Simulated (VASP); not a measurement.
Input of a VASP 6.6.1 run:

INCAR

```
SYSTEM = Se
  PREC = Accurate
  ENCUT = 520
  EDIFF = 1E-6
  ISMEAR = -1
  SIGMA = 0.03
  LREAL = .False.
  LASPH = .True.
  NELM = 80
  ALGO = Normal
  ISIF = 2
  LWAVE = .False.
  LCHARG = .True.
  GGA = PE
  LELF = .True.
  LVHAR = .True.
  NBANDS = 9
```

File KPOINTS:

```
Automatic mesh
0
Gamma
  16 16 16
  0 0 0
```

The input POSCAR:

```
Se
1.0
    0.0000000000      2.2087330901      2.2087330901
    2.2087330901      0.0000000000      2.2087330901
    2.2087330901      2.2087330901      0.0000000000
Se
1
Direct
    0.0000000000      0.0000000000      0.0000000000
```

Potentials or basis: VASP PAW PBE potentials, release 64 (Se).

The run is started by

```bash
$ cat potpaw_PBE.64/Se/POTCAR > POTCAR
$ mpirun -np 1 vasp_std > vasp.out
```

(1) What does it give for the pressure?

(2) Estimate the band gap on the k mesh.

Results:

(1) -3.6 GPa.

(2) zero (band 3 reaches 7.47 eV, above the bottom of band 4 at 2.72 eV).

Time and hardware: the PBE single point behind this took 5.9 s of wall time on one MPI rank of Intel Xeon 6975P-C (Granite Rapids). The host was shared with other jobs.
